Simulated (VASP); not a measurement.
Crystal: In3Ga13As16.

```
Ga In As
1.0
    11.48239    0.00000    0.00000
     0.00000   11.48239    0.00000
     0.00000    0.00000   11.48239
Ga In As
26 6 32
Direct
  0.99892 0.99774 0.99869
  0.99860 0.00198 0.49840
  0.00154 0.49705 0.00094
  0.00026 0.49853 0.49915
  0.49953 0.00149 0.99736
  0.50238 0.99877 0.49933
  0.50058 0.49897 0.00177
  0.25160 0.25038 0.99937
  0.25005 0.25032 0.49902
  0.24996 0.75043 0.99664
  0.24689 0.74987 0.49961
  0.75018 0.25106 0.99881
  0.75095 0.24621 0.50188
  0.24878 0.00420 0.24921
  0.25077 0.99900 0.75113
  0.25209 0.49950 0.25107
  0.24987 0.49916 0.74954
  0.75032 0.99944 0.75069
  0.75157 0.49745 0.24998
  0.75086 0.50258 0.74880
  0.00124 0.24781 0.24769
  0.99906 0.25066 0.75080
  0.99788 0.74808 0.25228
  0.49960 0.24875 0.25052
  0.50022 0.24729 0.74899
  0.49801 0.74884 0.75132
  0.49841 0.50088 0.49920
  0.74895 0.75026 0.99894
  0.74996 0.74968 0.50136
  0.75108 0.00065 0.24794
  0.00236 0.75067 0.74925
  0.50073 0.74835 0.24542
  0.12387 0.12662 0.12632
  0.12517 0.12677 0.62322
  0.13123 0.62873 0.12377
  0.12499 0.62446 0.62602
  0.62506 0.12562 0.12441
  0.62569 0.12452 0.62224
  0.62370 0.62402 0.12286
  0.62431 0.62577 0.62301
  0.37401 0.37761 0.12400
  0.37700 0.37531 0.62258
  0.37477 0.87737 0.12326
  0.37720 0.87356 0.62216
  0.87683 0.37602 0.12411
  0.87030 0.37494 0.62344
  0.87648 0.87372 0.12238
  0.87496 0.87325 0.62379
  0.37408 0.12483 0.37564
  0.37573 0.12495 0.87475
  0.37400 0.62598 0.37327
  0.37428 0.62333 0.87700
  0.87598 0.12278 0.37329
  0.87676 0.12391 0.87713
  0.87606 0.62401 0.37447
  0.87611 0.62409 0.87373
  0.12670 0.37590 0.37606
  0.12337 0.37766 0.87519
  0.12401 0.87418 0.37405
  0.12399 0.87510 0.87467
  0.62292 0.37618 0.37594
  0.62393 0.37455 0.87535
  0.62425 0.87540 0.37656
  0.62600 0.87603 0.87191
```

```yaml
Program: VASP 6.6.1
Task: relaxation of volume and atoms at fixed shape
Functional: PBEsol
Potentials_or_basis: VASP PAW PBE potentials, release 64 (Ga_d, In_d, As)
Cutoff: 600 eV
k_mesh: 1 × 1 × 1, shifted
Occupations: fermi-dirac, width 0.05 eV
Spin: no spin polarisation
```

At the start: pressure 0.7 GPa; volume 23.65 Å³/atom.

Problem. How do energy, volume and symmetry change on relaxing?

Solution. Over 14 steps the energy falls by 32.7 meV/atom and the volume is 23.69 Å³/atom (+0.1 %); space group P1 (No. 1, to 0.1 Å) before and after.

The path:
| step | energy change (eV) | largest force (eV/Å) | pressure (GPa) | volume (Å³) |
| --- | --- | --- | --- | --- |
| 1 | 0.0000 | 1.9683 | 0.74 | 1513.90 |
| 2 | -1.4659 | 0.7430 | -0.72 | 1538.09 |
| 3 | -1.5783 | 0.6438 | -1.15 | 1547.29 |
| 4 | -1.9033 | 0.4096 | 0.26 | 1511.43 |
| 5 | -1.9103 | 0.3943 | 0.54 | 1505.07 |
| 6 | -2.0339 | 0.1775 | 0.16 | 1512.57 |
| 7 | -2.0508 | 0.1984 | -0.03 | 1516.48 |
| 8 | -2.0772 | 0.0860 | -0.04 | 1516.74 |
| 9 | -2.0813 | 0.0829 | -0.05 | 1516.89 |
| 10 | -2.0872 | 0.0510 | 0.04 | 1514.51 |
| 11 | -2.0879 | 0.0404 | 0.12 | 1512.92 |
| 12 | -2.0903 | 0.0382 | -0.05 | 1516.85 |
| 13 | -2.0904 | 0.0337 | -0.02 | 1516.15 |
| 14 | -2.0919 | 0.0197 | -0.02 | 1516.03 |

Final structure:
```yaml
crystal:
  lattice:
    - [11.48779, 0.00000, 0.00000]
    - [0.00000, 11.48779, 0.00000]
    - [0.00000, 0.00000, 11.48779]
  atoms:
    - { symbol: Ga, position: [0.00459, 0.00395, 0.99980] }
    - { symbol: Ga, position: [0.00427, 0.00482, 0.49983] }
    - { symbol: Ga, position: [0.00297, 0.49573, 0.00163] }
    - { symbol: Ga, position: [0.00231, 0.49494, 0.49776] }
    - { symbol: Ga, position: [0.49585, 0.00531, 0.99469] }
    - { symbol: Ga, position: [0.49560, 0.00367, 0.50336] }
    - { symbol: Ga, position: [0.49785, 0.49505, 0.99795] }
    - { symbol: Ga, position: [0.24987, 0.25024, 0.99934] }
    - { symbol: Ga, position: [0.24838, 0.24814, 0.49996] }
    - { symbol: Ga, position: [0.25032, 0.75090, 0.99908] }
    - { symbol: Ga, position: [0.24703, 0.75173, 0.49948] }
    - { symbol: Ga, position: [0.75025, 0.25185, 0.99740] }
    - { symbol: Ga, position: [0.75205, 0.24942, 0.50111] }
    - { symbol: Ga, position: [0.24800, 0.00264, 0.24952] }
    - { symbol: Ga, position: [0.25181, 0.00250, 0.74919] }
    - { symbol: Ga, position: [0.24625, 0.49782, 0.24755] }
    - { symbol: Ga, position: [0.25017, 0.49717, 0.75154] }
    - { symbol: Ga, position: [0.74836, 0.00644, 0.74956] }
    - { symbol: Ga, position: [0.75453, 0.49246, 0.24757] }
    - { symbol: Ga, position: [0.74991, 0.49360, 0.75159] }
    - { symbol: Ga, position: [0.00264, 0.25171, 0.24954] }
    - { symbol: Ga, position: [0.99985, 0.25004, 0.75006] }
    - { symbol: Ga, position: [0.00623, 0.74745, 0.24954] }
    - { symbol: Ga, position: [0.49780, 0.24959, 0.24764] }
    - { symbol: Ga, position: [0.50001, 0.24804, 0.75072] }
    - { symbol: Ga, position: [0.49532, 0.75180, 0.75195] }
    - { symbol: In, position: [0.49839, 0.49670, 0.50087] }
    - { symbol: In, position: [0.74952, 0.74820, 0.99676] }
    - { symbol: In, position: [0.75253, 0.74922, 0.50119] }
    - { symbol: In, position: [0.75254, 0.00563, 0.24814] }
    - { symbol: In, position: [0.00396, 0.74986, 0.74945] }
    - { symbol: In, position: [0.49477, 0.75004, 0.24580] }
    - { symbol: As, position: [0.12558, 0.12823, 0.12541] }
    - { symbol: As, position: [0.12607, 0.12585, 0.62620] }
    - { symbol: As, position: [0.12678, 0.62414, 0.12220] }
    - { symbol: As, position: [0.13146, 0.61700, 0.61826] }
    - { symbol: As, position: [0.61839, 0.13188, 0.11570] }
    - { symbol: As, position: [0.62387, 0.12768, 0.62415] }
    - { symbol: As, position: [0.62472, 0.60992, 0.12523] }
    - { symbol: As, position: [0.62476, 0.62423, 0.63949] }
    - { symbol: As, position: [0.37271, 0.37448, 0.12464] }
    - { symbol: As, position: [0.36874, 0.36588, 0.63175] }
    - { symbol: As, position: [0.36829, 0.88435, 0.11660] }
    - { symbol: As, position: [0.37236, 0.87489, 0.62460] }
    - { symbol: As, position: [0.87788, 0.37122, 0.12310] }
    - { symbol: As, position: [0.87511, 0.37425, 0.62450] }
    - { symbol: As, position: [0.88896, 0.87418, 0.12380] }
    - { symbol: As, position: [0.87710, 0.89006, 0.62561] }
    - { symbol: As, position: [0.37369, 0.12594, 0.37475] }
    - { symbol: As, position: [0.37323, 0.12793, 0.87280] }
    - { symbol: As, position: [0.36069, 0.62403, 0.37410] }
    - { symbol: As, position: [0.37385, 0.62425, 0.87606] }
    - { symbol: As, position: [0.88392, 0.13331, 0.38053] }
    - { symbol: As, position: [0.87537, 0.12603, 0.87590] }
    - { symbol: As, position: [0.88214, 0.61727, 0.36793] }
    - { symbol: As, position: [0.87779, 0.60972, 0.87378] }
    - { symbol: As, position: [0.12661, 0.37268, 0.37366] }
    - { symbol: As, position: [0.12513, 0.37352, 0.87542] }
    - { symbol: As, position: [0.12475, 0.87662, 0.37518] }
    - { symbol: As, position: [0.13264, 0.88242, 0.87937] }
    - { symbol: As, position: [0.63128, 0.36680, 0.36911] }
    - { symbol: As, position: [0.62361, 0.37240, 0.87362] }
    - { symbol: As, position: [0.61740, 0.88224, 0.38003] }
    - { symbol: As, position: [0.61814, 0.88317, 0.86859] }
```

Caveat: the PAW data sets were made with another functional, which shifts forces and pressure a little.

Timing: the PBEsol cell relaxation behind this (64 atoms in its input) took 67 min on one NVIDIA H100 GPU, with one MPI rank of AMD EPYC 7R13 (Zen 3). The command was `mpirun -np 1 vasp_std > vasp.out`. The host and GPU were shared with other jobs, which can slow a run.
